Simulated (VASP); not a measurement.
# ZrAl2N3: single point with PBE

Crystal: ZrAl2N3.

```
Zr Al N
1.0
     3.33954    0.00000    0.00000
    -1.66977    2.89213    0.00000
     0.00000    0.00000    8.18017
Zr Al N
1 2 3
Direct
  0.33333 0.66667 0.66667
  0.00000 0.00000 0.00000
  0.66667 0.33333 0.33333
  0.33333 0.66667 0.91667
  0.66667 0.33333 0.58333
  0.00000 0.00000 0.25000
```

| Property | Result |
| --- | --- |
| Program | VASP 6.6.1 |
| Task | single point |
| Functional | PBE |
| Potentials or basis | VASP PAW PBE potentials, release 64 (Zr_sv, Al, N) |
| Cutoff | 520 eV |
| k mesh | 6 × 6 × 2 |
| Occupations | gaussian, width 0.1 eV |
| Spin | no spin polarisation |

| Property | Result |
| --- | --- |
| Pressure | -5.1 GPa |
| Largest force | 3.082 eV/Å |
| Band gap on the k mesh | zero (an odd number of electrons rules out a gap without spin polarisation) |

Forces on the atoms (eV/Å):
```
Zr   0.000  0.000  0.177
Al   0.000  0.000  0.153
Al   0.000  0.000 -0.731
N    0.000  0.000  3.082
N    0.000  0.000 -2.861
N    0.000  0.000  0.180
```

Stress tensor (GPa, compression positive):
```
-5.02  0.00  0.00
 0.00 -5.02  0.00
 0.00  0.00 -5.38
```

Levels at points of the mesh, in eV from the Fermi level:
| k point | band 12 | band 13 | band 14 | band 15 | band 16 | band 17 | band 18 | band 19 | band 20 | band 21 |
| --- | --- | --- | --- | --- | --- | --- | --- | --- | --- | --- |
| (0.00, 0.00, 0.00) | -4.00 | -3.73 | -3.73 | -3.26 | -3.26 | -0.76 | 1.43 | 1.99 | 1.99 | 3.04 |
| (0.50, 0.00, 0.00) | -4.89 | -4.41 | -4.34 | -3.89 | -3.61 | -0.50 | 1.52 | 1.80 | 2.41 | 2.96 |
| (0.00, 0.00, 0.50) | -3.96 | -3.75 | -3.75 | -3.23 | -3.23 | 0.22 | 0.51 | 1.99 | 1.99 | 3.32 |
| (0.50, 0.00, 0.50) | -4.79 | -4.56 | -4.04 | -4.01 | -3.91 | 0.02 | 0.52 | 1.66 | 2.82 | 2.90 |

Run time: 55 s on 1 thread of Intel Xeon 8259CL (shared host), peak memory 0.22 GiB.

Caveat: the k points lie up to 0.38 Å⁻¹ apart, too coarse for converged energies and pressures of a metal; an odd number of electrons without spin polarisation forces a metal; a magnetic or distorted state may lie lower.
